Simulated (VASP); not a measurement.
# B2Ir2Rh (I4/mmm) in VASP: further runs

The runs below take B2Ir2Rh through single point, relaxation of cell and atoms, with r2SCAN.

All numbers are computed with VASP 6.6.1; they aren't measurements. Logs are shortened: lines on timing, memory, paths and dates and some standing lists are left out, and cuts for length are marked.

**1. The cell of the first run**

Symmetry: I4/mmm, No. 139, tetragonal system. Conventional cell: a = 2.819 Å, b = 2.819 Å, c = 14.192 Å, α = 90.00°, β = 90.00°, γ = 90.00°. Ir (site symmetry 4mm) has 4 B at 2.12 Å and 4 Rh at 2.79 Å and 4 Ir at 2.82 Å within 2.9 Å. B (site symmetry -4m2) has 4 B at 1.99 Å and 4 Ir at 2.12 Å within 2.6 Å. Rh (site symmetry 4/mmm) has 8 Ir at 2.79 Å and 8 Rh at 2.82 to 3.99 Å and 8 B at 3.82 Å within 4.0 Å.

**2. Single point, r2SCAN**

Contents of POSCAR:

```
B2Ir2Rh
1.0
    0.0000000000      2.8194455075     -0.0000001136
    2.8194455075      0.0000000000     -0.0000001136
    1.4097224678      1.4097224678     -7.0960414031
Ir B Rh
2 2 1
Direct
    0.3620253349      0.3620253349      0.2759493302
    0.6379746651      0.6379746651      0.7240506698
    0.7500000000      0.2500000000      0.5000000000
    0.2500000000      0.7500000000      0.5000000000
    0.0000000000      0.0000000000      0.0000000000
```

Contents of INCAR.step1:

```
PREC = Accurate
ENCUT = 520
ISMEAR = 1
SIGMA = 0.1901
LREAL = F
LASPH = T
NELM = 100
NBANDS = 28
GGA = PE
ALGO = Normal
EDIFF = 1E-4
LWAVE = T
LCHARG = F
```

Contents of INCAR.step2:

```
PREC = Accurate
ENCUT = 520
EDIFF = 1E-6
ISMEAR = 1
SIGMA = 0.1901
LREAL = F
LASPH = T
NELM = 100
ALGO = Normal
ISIF = 2
LWAVE = F
LCHARG = F
METAGGA = R2SCAN
LMIXTAU = T
NBANDS = 28
ISTART = 1
```

Contents of KPOINTS:

```
regular mesh
0
Gamma
  6 6 6
```

Potentials or basis: VASP PAW PBE potentials, release 64 (Ir, B, Rh_pv).

The run is started by

```console
$ cat potpaw_PBE.64/Ir/POTCAR potpaw_PBE.64/B/POTCAR potpaw_PBE.64/Rh_pv/POTCAR > POTCAR
$ cp INCAR.step1 INCAR
$ mpirun -np 1 vasp_std > vasp.out
$ cp INCAR.step2 INCAR
$ mpirun -np 1 vasp_std > vasp.out
```

OUTCAR:

```text
PREC = Accurate
   ENCUT = 520
   EDIFF = 1E-6
   ISMEAR = 1
   LREAL = F
   LASPH = T
   NELM = 100
   ISIF = 2
   METAGGA = R2SCAN
   ISTART = 1

 ion  position               nearest neighbor table
   1  0.362  0.362  0.276-   3 2.12   4 2.12   4 2.12   3 2.12   5 2.79   5 2.79   5 2.79   5 2.79

   2  0.638  0.638  0.724-   3 2.12   4 2.12   4 2.12   3 2.12   5 2.79   5 2.79   5 2.79   5 2.79

   3  0.750  0.250  0.500-   4 1.99   4 1.99   4 1.99   4 1.99   1 2.12   2 2.12   2 2.12   1 2.12

   4  0.250  0.750  0.500-   3 1.99   3 1.99   3 1.99   3 1.99   1 2.12   2 2.12   1 2.12   2 2.12

   5  0.000  0.000  0.000-   1 2.79   2 2.79   2 2.79   2 2.79   1 2.79   1 2.79   2 2.79   1 2.79

  LATTYP: Found a body centered tetragonal cell.
 ALAT       =     2.8194455075
 C/A-ratio  =     5.0336431547

  Lattice vectors:

 A1 = (  -1.4097224678,   1.4097230397,   7.0960412895)
 A2 = (   1.4097230397,  -1.4097224678,   7.0960412895)
 A3 = (   1.4097224678,   1.4097224678,  -7.0960414031)

Analysis of symmetry for initial positions (statically):
=====================================================================
 Subroutine PRICEL returns:
 Original cell was already a primitive cell.

 Routine SETGRP: Setting up the symmetry group for a
 body centered tetragonal supercell.

 Subroutine GETGRP returns: Found 16 space group operations
 (whereof 16 operations were pure point group operations)
 out of a pool of 16 trial point group operations.

The static configuration has the point symmetry D_4h.

Analysis of symmetry for dynamics (positions and initial velocities):
=====================================================================
 Subroutine PRICEL returns:
 Original cell was already a primitive cell.

 Routine SETGRP: Setting up the symmetry group for a
 body centered tetragonal supercell.

 Subroutine GETGRP returns: Found 16 space group operations
 (whereof 16 operations were pure point group operations)
 out of a pool of 16 trial point group operations.

The dynamic configuration has the point symmetry D_4h.

 Subroutine INISYM returns: Found 16 space group operations
 (whereof 16 operations are pure point group operations),
 and found     1 'primitive' translations

----------------------------------------------------------------------------------------

                                     Primitive cell

  volume of cell :      56.4084

  direct lattice vectors                    reciprocal lattice vectors
     0.000000000  2.819445507 -0.000000114     0.000000003  0.354679672  0.070461808
     2.819445507  0.000000000 -0.000000114     0.354679672  0.000000003  0.070461808
     1.409722468  1.409722468 -7.096041403    -0.000000006 -0.000000006 -0.140923644

  length of vectors
     2.819445508  2.819445508  7.370782758     0.361611029  0.361611029  0.140923644

  position of ions in fractional coordinates (direct lattice)
     0.362025335  0.362025335  0.275949330
     0.637974665  0.637974665  0.724050670
     0.750000000  0.250000000  0.500000000
     0.250000000  0.750000000  0.500000000
     0.000000000  0.000000000  0.000000000

  ion indices of the primitive-cell ions
   primitive index   ion index
                 1           1
                 2           2
                 3           3
                 4           4
                 5           5

----------------------------------------------------------------------------------------

 KPOINTS: regular mesh

Automatic generation of k-mesh.
 Grid dimensions read from file:
 generate k-points for:    6    6    6

 Generating k-lattice:

  Cartesian coordinates                     Fractional coordinates (reciprocal lattice)
     0.000000000  0.059113279  0.011743635     0.166666667  0.000000000 -0.000000000
     0.059113279  0.000000000  0.011743635     0.000000000  0.166666667 -0.000000000
    -0.000000001 -0.000000001 -0.023487274    -0.000000000 -0.000000000  0.166666667

  Length of vectors
     0.060268505  0.060268505  0.023487274

  Shift w.r.t. Gamma in fractional coordinates (k-lattice)
     0.000000000  0.000000000  0.000000000

 Subroutine IBZKPT returns following result:
 ===========================================

 Found     30 irreducible k-points:

 Following reciprocal coordinates:
            Coordinates               Weight
  0.000000  0.000000  0.000000      1.000000
  0.166667 -0.000000  0.000000      8.000000
  0.333333  0.000000 -0.000000      8.000000
  0.500000 -0.000000 -0.000000      4.000000
  0.166667  0.166667  0.000000      8.000000
  0.333333  0.166667  0.000000     16.000000
[... 16 lines left out ...]
 -0.333333 -0.333333  0.166667      4.000000
 -0.166667 -0.333333  0.166667     16.000000
 [... further k-points ...]
   k-points           NKPTS =     30   k-points in BZ     NKDIM =     30   number of bands    NBANDS=     28
   number of dos      NEDOS =    301   number of ions     NIONS =      5
   total plane-waves  NPLWV =  32256
   dimension x,y,z NGX =    24 NGY =   24 NGZ =   56
   dimension x,y,z NGXF=    48 NGYF=   48 NGZF=  112
   ions per type =               2   2   1
   NGX,Y,Z   is equivalent  to a cutoff of  14.15, 14.15, 12.63 a.u.
   NGXF,Y,Z  is equivalent  to a cutoff of  28.30, 28.30, 25.26 a.u.
 SYSTEM =  unknown system
   PREC   = accura    normal or accurate (medium, high low for compatibility)
   ISTART =      1    job   : 0-new  1-cont  2-samecut
   ICHARG =      0    charge: 1-file 2-atom 10-const
   ISPIN  =      1    spin polarized calculation?
   LNONCOLLINEAR =      F non collinear calculations
   LSORBIT =      F    spin-orbit coupling
   LASPH  =      T    aspherical Exc in radial PAW
   ENCUT  =  520.0 eV  38.22 Ry    6.18 a.u.   5.24  5.24 13.70*2*pi/ulx,y,z
   NELM   =    100;   NELMIN=  2; NELMDL=  0     # of ELM steps
   EDIFF  = 0.1E-05   stopping-criterion for ELM
   LREAL  =      F    real-space projection
   EDIFFG = 0.1E-04   stopping-criterion for IOM
   NSW    =      0    number of steps for IOM
   IBRION =     -1    ionic relax: 0-MD 1-quasi-New 2-CG
   NFREE  =      0    steps in history (QN), initial steepest desc. (CG)
   ISIF   =      2    stress and relaxation
   ISYM   =      2    0-nonsym 1-usesym 2-fastsym
   POTIM  = 0.5000    time-step for ionic-motion
   TEBEG  =    0.0;   TEEND  =   0.0 temperature during run
   PSTRESS=    0.0 pullay stress
   NELECT =      39.0000    total number of electrons
   NUPDOWN=      -1.0000    fix difference up-down
   EMIN   =  10.00;   EMAX   =-10.00  energy-range for DOS
   EFERMI =   0.00;   METHOD = LEGACY
   ISMEAR =     1;   SIGMA  =   0.19  broadening in eV -4-tet -1-fermi 0-gaus
   EFERMI_NEDOS =   21; number of points for ismear=-14 and -15
   IALGO  =     38    algorithm
   IMIX   =      4    mixing-type and parameters
     AMIX     =   0.40;   BMIX     =  1.00
     AMIX_MAG =   1.60;   BMIX_MAG =  1.00
  volume/ion in A,a.u.               =      11.28        76.13
  Fermi-wavevector in a.u.,A,eV,Ry     =   1.447600  2.735567 28.511624  2.095545
  Thomas-Fermi vector in A             =   2.565536
   LORBIT       =      0    0 simple, 1 ext, 2 COOP (PROOUT), +10 PAW based schemes
   METAGGA = R2SCAN    functional components
   LHFCALC =     F    Hartree Fock is set to
   AEXX    =    0.0000 exact exchange contribution
   IVDW    =     0    specifies the selected vdW correction
   LEPSILON=     F    determine dielectric tensor
   LRPA    =     F    only Hartree local field effects (RPA)
 non-spin polarized calculation
 Methfessel and Paxton  Order N= 1 SIGMA  =   0.19
  energy-cutoff  :      520.00
  volume of cell :       56.41
 maximum number of plane-waves:      1544
 NGX is ok and might be reduce to    24

 number of electron      39.0000006 magnetization

 Free energy of the ion-electron system (eV)
  ---------------------------------------------------
  ext. energy  EPLUGINS =         0.00000000
  ---------------------------------------------------
  free energy    TOTEN  =      -144.29450021 eV

  energy without entropy =     -144.29201716  energy(sigma->0) =     -144.29367253

 E-fermi :   9.4847     XC(G=0): -14.5711

 val. band max:        9.4657704451   @ k =  -0.3333  -0.0000   0.1667
 cond. band min:       9.4867415213   @ k =   0.5000  -0.0000  -0.0000
 fundamental gap:      0.0209710762
 Fermi energy:         9.4847328082

 k-point     1 :       0.0000    0.0000    0.0000
  band No.  band energies     occupation
      1     -38.0326      2.00000
      2     -37.9189      2.00000
      3     -37.9189      2.00000
      4      -5.4329      2.00000
      5       0.4333      2.00000
      6       2.5857      2.00000
[... 20 lines left out ...]
     27      20.0507      0.00000
     28      20.2898      0.00000

 k-point     2 :       0.1667   -0.0000    0.0000
  band No.  band energies     occupation
      1     -38.0259      2.00000
      2     -37.9847      2.00000
      3     -37.9134      2.00000
      4      -5.0022      2.00000
      5       0.9435      2.00000
      6       2.3055      2.00000
[... 20 lines left out ...]
     27      19.7917      0.00000
     28      20.2160      0.00000

 k-point     3 :       0.3333    0.0000   -0.0000
  band No.  band energies     occupation
      1     -38.1149      2.00000
      2     -38.0125      2.00000
      3     -37.9025      2.00000
      4      -3.8277      2.00000
      5       0.0298      2.00000
      6       1.9236      2.00000
[... 20 lines left out ...]
     27      18.2355      0.00000
     28      18.6193      0.00000

 k-point     4 :       0.5000   -0.0000   -0.0000
  band No.  band energies     occupation
      1     -38.1793      2.00000
      2     -38.0058      2.00000
      3     -37.8971      2.00000
      4      -2.1132      2.00000
      5      -2.1031      2.00000
      6       2.4293      2.00000
[... 578 lines left out ...]
     27      17.5404      0.00000
     28      19.5971      0.00000

 k-point    23 :      -0.3333   -0.3333    0.1667
  band No.  band energies     occupation
      1     -38.0963      2.00000
      2     -38.0934      2.00000
      3     -37.9933      2.00000
      4      -2.3372      2.00000
      5       1.0543      2.00000
      6       1.4727      2.00000
[... 20 lines left out ...]
     27      19.6737      0.00000
     28      19.8537      0.00000

 k-point    24 :      -0.1667   -0.3333    0.1667
  band No.  band energies     occupation
      1     -38.1083      2.00000
      2     -38.0061      2.00000
      3     -37.9671      2.00000
      4      -3.4281      2.00000
      5       0.3339      2.00000
      6       2.5569      2.00000
[... 20 lines left out ...]
     27      18.4611      0.00000
     28      19.7658      0.00000

 [... further k-points ...]
[... 5 lines left out ...]
  --------------------------------------------------------------------------------------
  -------------------------------------------------------------------------------------
  Total        0.7132833      0.7132833      0.9399905      0.0000000      0.0000000      0.0000000
  in kB       20.2595185     20.2595185     26.6987226      0.0000000      0.0000003      0.0000003
  external PRESSURE =      22.4059199 kB  Pullay stress =       0.0000000 kB

 VOLUME and BASIS-vectors are now :
 -----------------------------------------------------------------------------
  energy-cutoff  :      520.00
  volume of cell :       56.41
      direct lattice vectors                 reciprocal lattice vectors
     0.000000000  2.819445507 -0.000000114     0.000000003  0.354679672  0.070461808
     2.819445507  0.000000000 -0.000000114     0.354679672  0.000000003  0.070461808
     1.409722468  1.409722468 -7.096041403    -0.000000006 -0.000000006 -0.140923644

 POSITION                                       TOTAL-FORCE (eV/Angst)
 -----------------------------------------------------------------------------------
      1.40972      1.40972     -1.95815         0.000000      0.000000      0.153458
      2.81945      2.81945     -5.13789        -0.000000     -0.000000     -0.153458
      1.40972      2.81945     -3.54802         0.000000     -0.000000      0.000000
      2.81945      1.40972     -3.54802        -0.000000      0.000000      0.000000
      0.00000      0.00000      0.00000         0.000000      0.000000      0.000000
 -----------------------------------------------------------------------------------
    total drift:                               -0.000000     -0.000000     -0.000000

  FREE ENERGIE OF THE ION-ELECTRON SYSTEM (eV)
  ---------------------------------------------------
  free  energy   TOTEN  =      -144.2945002144 eV

  energy  without entropy=     -144.2920171553  energy(sigma->0) =     -144.29367253
```

It took 2.5 min on 1 thread of Intel Xeon Platinum 8488C (Sapphire Rapids), shared host; peak memory 0.21 GiB.

What came out:

```yaml
Free_energy: -144.2945 eV
Pressure: 2.2 GPa
Largest_force: 0.153 eV/Å
Band_gap_on_the_k_mesh: zero (an odd number of electrons rules out a gap without spin polarisation)
```

Forces on the atoms (eV/Å):
```
Ir   0.000  0.000  0.153
Ir   0.000  0.000 -0.153
B    0.000  0.000  0.000
B    0.000  0.000  0.000
Rh   0.000  0.000  0.000
```

Stress tensor (GPa, compression positive):
```
2.03 0.00 0.00
0.00 2.03 0.00
0.00 0.00 2.67
```

Levels at points of the mesh, in eV from the Fermi level:
| k point | band 18 | band 19 | band 20 | band 21 | band 22 | band 23 |
| --- | --- | --- | --- | --- | --- | --- |
| (0.00, 0.00, 0.00) | -1.27 | -0.92 | -0.44 | 0.28 | 0.52 | 3.57 |
| (0.50, 0.00, 0.00) | -0.98 | -0.34 | 0.00 | 1.08 | 1.87 | 2.20 |
| (0.50, 0.50, 0.00) | 0.86 | 0.94 | 0.94 | 0.97 | 1.46 | 3.05 |
| (0.00, 0.00, 0.50) | -0.66 | -0.52 | -0.10 | -0.10 | 0.32 | 2.70 |

Caveat: the k points lie up to 0.38 Å⁻¹ apart, too coarse for converged energies and pressures of a metal; the PAW data sets were made with another functional, which shifts forces and pressure a little; spin-orbit coupling is left out, which moves the levels of the heavy elements.

**3. Relaxation of cell and atoms, r2SCAN**

This run uses another cell than the first one, of 10.86 Å³/atom.

Contents of POSCAR:

```
B2Ir2Rh
1.0
    0.0000000000      2.9428465300      0.0000000000
    2.9428465300      0.0000000000      0.0000000000
    1.4714227600      1.4714227600     -6.2672668600
Ir B Rh
2 2 1
Direct
    0.3734700000      0.3734700000      0.2530600000
    0.6265300000      0.6265300000      0.7469400000
    0.7500000000      0.2500000000      0.5000000000
    0.2500000000      0.7500000000      0.5000000000
    0.0000000000      0.0000000000      0.0000000000
```

Contents of INCAR.step1:

```
SYSTEM = B2Ir2Rh
ALGO = Normal
EDIFF = 1E-4
ENCUT = 600
GGA = PE
ISMEAR = 1
LASPH = .True.
LCHARG = .False.
LREAL = .False.
LWAVE = .True.
NELM = 100
PREC = Accurate
SIGMA = 0.1901
```

Contents of INCAR.step2:

```
SYSTEM = B2Ir2Rh
ALGO = Normal
EDIFF = 1E-6
EDIFFG = -0.01
ENCUT = 600
IBRION = 2
ISIF = 3
ISMEAR = 1
ISTART = 1
LASPH = .True.
LCHARG = .False.
LMIXTAU = .True.
LREAL = .False.
LWAVE = .False.
METAGGA = R2SCAN
NELM = 100
NSW = 60
PREC = Accurate
SIGMA = 0.1901
```

Contents of KPOINTS:

```
k-points
0
Gamma
  6 6 6
  0 0 0
```

Potentials or basis: VASP PAW PBE potentials, release 64 (Ir, B, Rh_pv).

The run is started by

```console
$ cat potpaw_PBE.64/Ir/POTCAR potpaw_PBE.64/B/POTCAR potpaw_PBE.64/Rh_pv/POTCAR > POTCAR
$ cp INCAR.step1 INCAR
$ mpirun -np 1 vasp_std > vasp.out
$ cp INCAR.step2 INCAR
$ mpirun -np 1 vasp_std > vasp.out
```

Run time: 20 min. Hardware: 1 thread of Intel Xeon Platinum 8488C (Sapphire Rapids), shared host; peak memory 0.23 GiB.

Results (log left out):

```
Free energy                           : -144.2968 eV
Relaxed volume                        : 11.35 Å³/atom
Relaxed cell                          : a = 2.825 Å, b = 2.825 Å, c = 7.386 Å, α = 78.97°, β = 78.97°, γ = 90.00°
Space group after relaxing (to 0.1 Å) : I4/mmm (No. 139)
Energy gained by relaxing             : 219.1 meV/atom
Ionic steps                           : 12
Pressure after relaxing               : 0.1 GPa
Largest force after relaxing          : 0.003 eV/Å
Band gap on the k mesh                : zero (an odd number of electrons rules out a gap without spin polarisation)
```

Forces in eV/Å, atoms in the order of the input:
```
Ir   0.000  0.000 -0.003
Ir   0.000  0.000  0.003
B    0.000  0.000  0.000
B    0.000  0.000  0.000
Rh   0.000  0.000  0.000
```

Stress tensor (GPa, compression positive):
```
 0.10  0.00  0.00
 0.00  0.10  0.00
 0.00  0.00 -0.04
```

The path:
```
step  energy change (eV)  largest force (eV/Å)  pressure (GPa)  volume (Å³)
   1              0.0000                2.3324           19.18        54.28
   2             -0.0494                1.4110          -28.34        65.04
   3             -0.4938                1.5157          -10.37        59.41
   4             -0.9528                1.3678           -0.76        57.96
   5             -0.9535                1.4951           -0.23        57.90
   6             -1.0143                0.0530           -1.91        57.02
   7             -1.0770                0.5122           -1.80        57.41
   8             -1.0770                0.5338           -1.79        57.43
   9             -1.0938                0.1985            1.44        56.59
  10             -1.0938                0.2022            1.39        56.60
  11             -1.0906                0.3462           -2.15        57.05
  12             -1.0955                0.0034            0.05        56.76
```

Final structure:
```
CELL_PARAMETERS angstrom
0.00000 2.82527 0.00000
2.82527 0.00000 0.00000
1.41264 1.41264 -7.11100
ATOMIC_POSITIONS crystal
Ir 0.36216 0.36216 0.27567
Ir 0.63784 0.63784 0.72433
B 0.75000 0.25000 0.50000
B 0.25000 0.75000 0.50000
Rh 0.00000 0.00000 0.00000
```

Levels at points of the mesh, in eV from the Fermi level:
| k point | band 17 | band 18 | band 19 | band 20 | band 21 | band 22 | band 23 |
| --- | --- | --- | --- | --- | --- | --- | --- |
| (0.00, 0.00, 0.00) | -1.27 | -1.27 | -0.92 | -0.44 | 0.27 | 0.52 | 3.53 |
| (0.50, 0.00, 0.00) | -2.16 | -0.97 | -0.34 | 0.00 | 1.06 | 1.85 | 2.18 |
| (0.50, 0.50, 0.00) | 0.66 | 0.86 | 0.92 | 0.93 | 0.95 | 1.43 | 3.01 |
| (0.00, 0.00, 0.50) | -0.87 | -0.65 | -0.52 | -0.10 | -0.10 | 0.31 | 2.67 |

Caveat: the k points lie up to 0.38 Å⁻¹ apart in the final cell, too coarse for converged energies and pressures of a metal; the PAW data sets were made with another functional, which shifts forces and pressure a little; spin-orbit coupling is left out, which moves the levels of the heavy elements.

The gap in the log of VASP goes by the Fermi energy; the results here count the filled bands.